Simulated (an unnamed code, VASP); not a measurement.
Two plane-wave programs on Al3Pd

INCAR

```
  PREC = Accurate
  ENCUT = 600
  EDIFF = 1E-6
  ISMEAR = 0
  SIGMA = 0.1
  LREAL = F
  LASPH = T
  NELM = 100
  ALGO = Normal
  ISIF = 3
  LWAVE = F
  LCHARG = F
  GGA = PE
  IBRION = 2
  NSW = 90
  EDIFFG = -0.04
```

Contents of KPOINTS:

```
regular mesh
0
Gamma
  6 6 4
```

The input POSCAR:

```
Al3Pd
1.0
    4.2703114200      0.0000000000      0.0000000000
   -2.1351557100      3.6981981700      0.0000000000
    0.0000000000      0.0000000000      4.5677767600
Al Pd
3 1
Direct
    0.3333333300      0.6666666700      0.0000000000
    0.6666666700      0.3333333300      0.0000000000
    0.0000000000      0.0000000000      0.5000000000
    0.0000000000      0.0000000000      0.0000000000
```

Input for the unnamed code:

```yaml
crystal:
  lattice:
    - [4.27031142, 0.0, 0.0]
    - [-2.13515571, 3.69819817, 0.0]
    - [0.0, 0.0, 4.56777676]
  atoms:
    - { symbol: Al, position: [0.33333333, 0.66666667, 0.0] }
    - { symbol: Al, position: [0.66666667, 0.33333333, 0.0] }
    - { symbol: Al, position: [0.0, 0.0, 0.5] }
    - { symbol: Pd, position: [0.0, 0.0, 0.0] }
basis:
  ecutwfc: 420
kpoints:
  mp_grid: { grid: [6, 6, 4] }
hamiltonian:
  xc: pbe
scf:
  occupations: { method: gaussian, width: 0.1 }
  lower_state_search: "off"
output:
  forces: true
  stress: true
  eigenvalues: true
relax:
  adjacent_minimum: "off"
  f_tol: 0.04
  max_steps: 70
  cell: { stress_tol: 0.4 }
```

Alike in both runs: task relaxation of cell and atoms; functional PBE; k mesh 6 × 6 × 4; occupations gaussian, width 0.1 eV; no spin polarisation.

|  | VASP | unnamed code |
| --- | --- | --- |
| version | VASP 6.6.1 | unnamed code |
| potentials or method | VASP PAW PBE potentials, release 64 (Al, Pd), cutoff 600 eV | scalar-relativistic, plane waves, PAW |
| valence electrons in the cell | 19 | 27 |

```csv
,VASP,unnamed code,unnamed code less VASP
"gap on the k mesh at the Fermi level, each at its own relaxed structure (eV)",none,none,-
relaxed volume (Å³/atom),20.97,21.00,+0.029
relaxed length of the cell vector where the two differ most in proportion (Å),4.878,4.887,+0.0090
```

A gap of «none» marks a metal or a gap that the smearing closes. VASP's potentials hold 19 valence electrons a cell and the unnamed code's 27, so a difference there can come from the potentials and not from the codes.

Noted on VASP's run: the volume moved by over 15 %.

Run times:

|  | unnamed code | VASP |
| --- | --- | --- |
| wall time | 8.2 s | not given |
| run on | 1 thread | 1 core |
| processor | Arm Neoverse V2 | AMD EPYC 7R13 |
| launch command | `dft run input.yaml --threads 1 --pin off --max-ram 2560MiB --backend cpu --events-out ev --progress --plain --runs-dir out` | `mpirun -np 1 vasp_std > vasp.out` |

Each run was timed once on a shared host, so it is rough. The unnamed code's time covers its whole relaxation, of 5 steps. The unnamed code was a development build. These times show the scale of the cost.
